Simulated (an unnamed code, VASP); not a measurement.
# SiC in VASP and in the unnamed code

The input INCAR:

```
PREC = Accurate ; ENCUT = 600
EDIFF = 1E-6 ; ISMEAR = 0
SIGMA = 0.01 ; LREAL = F
LASPH = T ; NELM = 120
ALGO = Normal ; ISIF = 2
LWAVE = F ; LCHARG = T
GGA = PE ; LELF = T
LVHAR = T ; NBANDS = 26
GGA_COMPAT = F
```

File KPOINTS:

```
regular mesh
0
Gamma
  10 10 3
```

File POSCAR:

```
SiC
1.0
    3.0939615128      0.0000000290      0.0000000000
   -1.5469807815      2.6794492539      0.0000000000
    0.0000000000      0.0000000000     10.1287833594
Si C
4 4
Direct
    0.6666666666      0.3333333332      0.9378448601
    0.3333333334      0.6666666666      0.4378448600
    0.0000000000      0.0000000000      0.6879001300
    0.0000000000      0.0000000000      0.1879001300
    0.6666666666      0.3333333332      0.7498071200
    0.3333333334      0.6666666666      0.2498071200
    0.0000000000      0.0000000000      0.5004468900
    0.0000000000      0.0000000000      0.0004468900
```

Input for the unnamed code:

```yaml
crystal:
  lattice:
    - [3.0939615128, 2.9e-08, 0.0]
    - [-1.5469807815, 2.6794492539, 0.0]
    - [0.0, 0.0, 10.1287833594]
  atoms:
    - { symbol: Si, position: [0.6666666666, 0.3333333332, 0.9378448601] }
    - { symbol: Si, position: [0.3333333334, 0.6666666666, 0.43784486] }
    - { symbol: Si, position: [0.0, 0.0, 0.68790013] }
    - { symbol: Si, position: [0.0, 0.0, 0.18790013] }
    - { symbol: C, position: [0.6666666666, 0.3333333332, 0.74980712] }
    - { symbol: C, position: [0.3333333334, 0.6666666666, 0.24980712] }
    - { symbol: C, position: [0.0, 0.0, 0.50044689] }
    - { symbol: C, position: [0.0, 0.0, 0.00044689] }
basis:
  ecutwfc: 420.0
  ecutrho_ratio: 4
  xc_grid: 2
  fft_grid_basis: typed
  precision: f64
hamiltonian:
  pseudopotentials: { kind: paw, paw: { folder: soft_1 } }
scf:
  max_iter: 60
  self_checks: high
  occupations: { method: fixed }
kpoints:
  mp_grid: { grid: [10, 10, 3] }
  band_path: { path: [VBM, CBM], npoints: 1 }
checkpoint:
  write: "../edges.relax.run"
  compress: false
  write_wavefunctions: true
  write_every: 100000
```

Alike in both runs: task single point; functional PBE; k mesh 10 × 10 × 3; no spin polarisation.

|  | VASP | unnamed code |
| --- | --- | --- |
| version | VASP 6.6.1 | unnamed code |
| potentials or method | VASP PAW PBE potentials, release 64 (Si, C) | plane-wave PAW DFT |
| plane-wave cutoff (eV) | 600 | 420 |
| occupations | gaussian, width 0.01 eV | fixed |
| valence electrons in the cell | 32 | 32 |

```tsv
	VASP	unnamed code	unnamed code less VASP
gap on the k mesh at the Fermi level (eV)	2.22	2.22	+0.001
```

Time and hardware:

- unnamed code: 3.5 s of wall time on 4 threads of an AMD EPYC 7R13 (Zen 3), started by `dft run input.yaml --threads 4 --pin off --max-ram 42393MiB --backend cpu --events-out ev --progress --plain --runs-dir out`.

Each time is that of a single run on a host shared with other jobs, which can slow it. A run may also have computed things that aren't shown. The unnamed code was a development build.
